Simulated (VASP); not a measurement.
# Si5Ge (R32) in VASP: further runs

The runs below take Si5Ge through single point, with PBE.

All numbers are computed with VASP 6.6.1; they aren't measurements. Logs are shortened: lines on timing, memory, paths and dates and some standing lists are left out, and cuts for length are marked.

### 1 The cell of the first run

The structure is trigonal, space group R32 (No. 155). Conventional cell: a = 4.707 Å, b = 4.707 Å, c = 14.415 Å, α = 90.00°, β = 90.00°, γ = 120.00°. Within 3.5 Å of Si (site symmetry 2) lie 10 Si at 2.68 to 2.90 Å and 2 Ge at 2.88 Å. Si (site symmetry 3) has 3 Ge at 2.72 Å and 9 Si at 2.72 to 2.90 Å within 3.6 Å. Ge (site symmetry 32) has 12 Si at 2.72 to 2.88 Å within 3.6 Å.

The cell was generated, and may not be a known phase.

### 2 Single point, PBE

INCAR reads:

```
PREC = Accurate
ENCUT = 500
EDIFF = 1E-6
ISMEAR = 0
SIGMA = 0.2
LREAL = False
LASPH = True
NELM = 120
ALGO = Normal
ISIF = 2
LWAVE = False
LCHARG = False
GGA = PE
NBANDS = 26
GGA_COMPAT = False
```

KPOINTS reads:

```
Automatic mesh
0
Gamma
  4 4 4
```

POSCAR reads:

```
Si5Ge
1.0
    2.3535460840      1.3588204651      4.8048722793
   -2.3535460840      1.3588204651      4.8048722793
    0.0000000000     -2.7176409302      4.8048722793
Si Ge
5 1
Direct
    0.3288842608      0.0000000000      0.6711157392
    0.6711157392      0.3288842608      0.0000000000
    0.0000000000      0.6711157392      0.3288842608
    0.8357142002      0.8357142002      0.8357142002
    0.1642857998      0.1642857998      0.1642857998
    0.5000000000      0.5000000000      0.5000000000
```

Potentials or basis: VASP PAW PBE potentials, release 64 (Si, Ge_d).

Started as:

```console
$ cat potpaw_PBE.64/Si/POTCAR potpaw_PBE.64/Ge_d/POTCAR > POTCAR
$ mpirun -np 1 vasp_std > vasp.out
```

OUTCAR:

```text
PREC = Accurate
   ENCUT = 500
   EDIFF = 1E-6
   ISMEAR = 0
   LREAL = False
   LASPH = True
   NELM = 120
   ISIF = 2
   GGA = PE

 ion  position               nearest neighbor table
   1  0.329  0.000  0.671-   3 2.68   2 2.68   2 2.74   3 2.74   3 2.74   2 2.74   5 2.83   4 2.83
                             6 2.88   6 2.88   5 2.90   4 2.90
   2  0.671  0.329  0.000-   1 2.68   3 2.68   3 2.74   1 2.74   1 2.74   3 2.74   5 2.83   4 2.83
                             6 2.88   6 2.88   4 2.90   5 2.90
   3  0.000  0.671  0.329-   1 2.68   2 2.68   2 2.74   1 2.74   1 2.74   2 2.74   5 2.83   4 2.83
                             6 2.88   6 2.88   4 2.90   5 2.90
   4  0.836  0.836  0.836-   6 2.72   6 2.72   6 2.72   5 2.72   5 2.72   5 2.72   3 2.83   1 2.83
                             2 2.83   3 2.90   2 2.90   1 2.90
   5  0.164  0.164  0.164-   6 2.72   6 2.72   6 2.72   4 2.72   4 2.72   4 2.72   3 2.83   1 2.83
                             2 2.83   1 2.90   2 2.90   3 2.90
   6  0.500  0.500  0.500-   5 2.72   4 2.72   5 2.72   5 2.72   4 2.72   4 2.72   3 2.88   1 2.88
                             2 2.88   2 2.88   3 2.88   1 2.88

  LATTYP: Found a trigonal (rhomboedric) cell.
 ALAT       =     5.5201784252
 COS(alpha) =     0.6364457903

  Lattice vectors:

 A1 = (   2.3535460840,   1.3588204651,   4.8048722793)
 A2 = (  -2.3535460840,   1.3588204651,   4.8048722793)
 A3 = (   0.0000000000,  -2.7176409302,   4.8048722793)

Analysis of symmetry for initial positions (statically):
=====================================================================
 Subroutine PRICEL returns:
 Original cell was already a primitive cell.

 Routine SETGRP: Setting up the symmetry group for a
 trigonal (rhombohedral) supercell.

 Subroutine GETGRP returns: Found  6 space group operations
 (whereof  6 operations were pure point group operations)
 out of a pool of 12 trial point group operations.

The static configuration has the point symmetry D_3 .

Analysis of symmetry for dynamics (positions and initial velocities):
=====================================================================
 Subroutine PRICEL returns:
 Original cell was already a primitive cell.

 Routine SETGRP: Setting up the symmetry group for a
 trigonal (rhombohedral) supercell.

 Subroutine GETGRP returns: Found  6 space group operations
 (whereof  6 operations were pure point group operations)
 out of a pool of 12 trial point group operations.

The dynamic configuration has the point symmetry D_3 .

 Subroutine INISYM returns: Found  6 space group operations
 (whereof  6 operations are pure point group operations),
 and found     1 'primitive' translations

[... 95 lines left out ...]
   NFREE  =      0    steps in history (QN), initial steepest desc. (CG)
   ISIF   =      2    stress and relaxation
   ISYM   =      2    0-nonsym 1-usesym 2-fastsym
   POTIM  = 0.5000    time-step for ionic-motion
   TEBEG  =    0.0;   TEEND  =   0.0 temperature during run
   PSTRESS=    0.0 pullay stress
   NELECT =      34.0000    total number of electrons
   NUPDOWN=      -1.0000    fix difference up-down
   EMIN   =  10.00;   EMAX   =-10.00  energy-range for DOS
   EFERMI =   0.00;   METHOD = LEGACY
   ISMEAR =     0;   SIGMA  =   0.20  broadening in eV -4-tet -1-fermi 0-gaus
   EFERMI_NEDOS =   21; number of points for ismear=-14 and -15
   IALGO  =     38    algorithm
   IMIX   =      4    mixing-type and parameters
     AMIX     =   0.40;   BMIX     =  1.00
     AMIX_MAG =   1.60;   BMIX_MAG =  1.00
  volume/ion in A,a.u.               =      15.37       103.70
  Fermi-wavevector in a.u.,A,eV,Ry     =   1.173983  2.218506 18.752043  1.378236
  Thomas-Fermi vector in A             =   2.310387
   LORBIT       =      0    0 simple, 1 ext, 2 COOP (PROOUT), +10 PAW based schemes
   GGA     = PE    functional components
   LHFCALC =     F    Hartree Fock is set to
   AEXX    =    0.0000 exact exchange contribution
   IVDW    =     0    specifies the selected vdW correction
   LEPSILON=     F    determine dielectric tensor
   LRPA    =     F    only Hartree local field effects (RPA)
 non-spin polarized calculation
 Gauss-broadening in eV      SIGMA  =   0.20
  energy-cutoff  :      500.00
  volume of cell :       92.20
 maximum number of plane-waves:      2364
   NGX = 21   NGY = 21   NGZ = 21

 number of electron      34.0000009 magnetization

 Free energy of the ion-electron system (eV)
  ---------------------------------------------------
  ext. energy  EPLUGINS =         0.00000000
  ---------------------------------------------------
  free energy    TOTEN  =       -28.41527244 eV

  energy without entropy =      -28.33877687  energy(sigma->0) =      -28.37702466

 E-fermi :   9.6147     XC(G=0): -11.1849

 val. band max:        9.5972936848   @ k =   0.2500   0.0000   0.0000
 cond. band min:       9.6167885918   @ k =  -0.2500   0.5000   0.2500
 fundamental gap:      0.0194949070
 Fermi energy:         9.6147127569

 k-point     1 :       0.0000    0.0000    0.0000
  band No.  band energies     occupation
      1     -15.4501      2.00000
      2     -15.4455      2.00000
      3     -15.4455      2.00000
      4     -15.4388      2.00000
      5     -15.4388      2.00000
      6      -4.7750      2.00000
[... 366 lines left out ...]
     25      11.9088      0.00000
     26      14.1849      0.00000

------------------------ aborting loop because EDIFF is reached ----------------------------------------

  FORCE on cell =-STRESS in cart. coord.  units (eV):
  Direction    XX          YY          ZZ          XY          YZ          ZX
  --------------------------------------------------------------------------------------
  -------------------------------------------------------------------------------------
  Total       -0.3889669     -0.3889669      0.2754172      0.0000000      0.0000000      0.0000000
  in kB       -6.7593559     -6.7593559      4.7861221      0.0000000      0.0000000      0.0000000
  external PRESSURE =      -2.9108632 kB  Pullay stress =       0.0000000 kB

 VOLUME and BASIS-vectors are now :
 -----------------------------------------------------------------------------
  energy-cutoff  :      500.00
  volume of cell :       92.20
      direct lattice vectors                 reciprocal lattice vectors
     2.353546084  1.358820465  4.804872279     0.212445383  0.122655399  0.069374026
    -2.353546084  1.358820465  4.804872279    -0.212445383  0.122655399  0.069374026
     0.000000000 -2.717640930  4.804872279     0.000000000 -0.245310799  0.069374026

 POSITION                                       TOTAL-FORCE (eV/Angst)
 -----------------------------------------------------------------------------------
      0.77404     -1.37696      4.80487        -0.012177     -0.021091      0.000000
      0.80546      1.35882      4.80487         0.024353     -0.000000      0.000000
     -1.57950      0.01814      4.80487        -0.012177      0.021091      0.000000
      0.00000      0.00000     12.04650         0.000000     -0.000000      0.031802
      0.00000      0.00000      2.36812         0.000000      0.000000     -0.031802
      0.00000      0.00000      7.20731         0.000000     -0.000000      0.000000
 -----------------------------------------------------------------------------------
    total drift:                               -0.000000      0.000000      0.000000

  FREE ENERGIE OF THE ION-ELECTRON SYSTEM (eV)
  ---------------------------------------------------
  free  energy   TOTEN  =       -28.4152724377 eV

  energy  without entropy=      -28.3387768742  energy(sigma->0) =      -28.37702466
```

Run time: 32 s. Hardware: 1 thread of Intel Xeon 8259CL, shared host; peak memory 0.24 GiB.

Results:

```yaml
Free_energy: -28.4153 eV
Pressure: -0.3 GPa
Largest_force: 0.032 eV/Å
Band_gap_on_the_k_mesh: zero (bands 17 and 18 overlap by 4.14 eV)
```

Forces on the atoms (eV/Å):
```
Si  -0.012 -0.021  0.000
Si   0.024  0.000  0.000
Si  -0.012  0.021  0.000
Si   0.000  0.000  0.032
Si   0.000  0.000 -0.032
Ge   0.000  0.000  0.000
```

Caveat: the k points lie up to 0.40 Å⁻¹ apart, too coarse for converged energies and pressures of a metal.

### 3 Single point, PBE

This run uses another cell than the first one, of 15.87 Å³/atom.

INCAR reads:

```
ALGO = Normal
EDIFF = 1E-6
ENCUT = 500
GGA = PE
GGA_COMPAT = False
ISIF = 2
ISMEAR = 0
LASPH = True
LCHARG = True
LELF = True
LREAL = False
LVHAR = True
LWAVE = False
NBANDS = 26
NELM = 120
PREC = Accurate
SIGMA = 0.2
```

KPOINTS reads:

```
k-points
0
Gamma
  4 4 4
```

POSCAR reads:

```
Si5Ge
1.0
    2.4735682189      1.4281152754      4.4921704597
   -2.4735682189      1.4281152754      4.4921704597
    0.0000000000     -2.8562305557      4.4921704582
Si Ge
5 1
Direct
    0.5000000000      0.7950179363      0.2049820637
    0.7950179363      0.2049820637      0.5000000000
    0.3042666597      0.3042666597      0.3042666597
    0.6957333403      0.6957333403      0.6957333403
    0.2049820637      0.5000000000      0.7950179363
    0.0000000000      0.0000000000      0.0000000000
```

Potentials or basis: VASP PAW PBE potentials, release 64 (Si, Ge_d).

Started as:

```console
$ cat potpaw_PBE.64/Si/POTCAR potpaw_PBE.64/Ge_d/POTCAR > POTCAR
$ mpirun -np 1 vasp_std > vasp.out
```

It took 40 s on 1 thread of Intel Xeon 8259CL, shared host; peak memory 0.24 GiB.

Results (log left out):

| Property | Result |
| --- | --- |
| Free energy | -28.5133 eV |
| Pressure | 0.0 GPa |
| Largest force | 0.005 eV/Å |
| Band gap on the k mesh | zero (bands 17 and 18 overlap by 2.88 eV) |

Forces on the atoms (eV/Å):
```
Si   0.002 -0.004  0.000
Si  -0.005  0.000  0.000
Si   0.000  0.000  0.002
Si   0.000  0.000 -0.002
Si   0.002  0.004  0.000
Ge   0.000  0.000  0.000
```

Stress tensor (GPa, compression positive):
```
 0.05  0.00  0.00
 0.00  0.05  0.00
 0.00  0.00 -0.04
```

Levels at points of the mesh, in eV from the Fermi level:
```csv
k point,band 13,band 14,band 15,band 16,band 17,band 18,band 19,band 20,band 21,band 22
"(0.00, 0.00, 0.00)",-4.35,-4.10,-4.10,-3.18,-3.18,-2.36,-1.44,-1.44,5.12,5.54
"(0.50, 0.00, 0.00)",-5.22,-2.46,-2.21,-0.57,0.02,0.34,0.85,3.34,3.72,4.47
"(0.50, 0.50, 0.00)",-1.43,-0.91,-0.22,-0.16,0.32,0.73,0.84,1.36,1.44,2.17
"(0.50, 0.50, 0.50)",-4.66,-1.62,-1.54,-1.33,-1.33,-0.16,-0.16,1.88,2.07,2.81
```

Caveat: the k points lie up to 0.38 Å⁻¹ apart, too coarse for converged energies and pressures of a metal.

The gap in the log of VASP goes by the Fermi energy; the results here count the filled bands.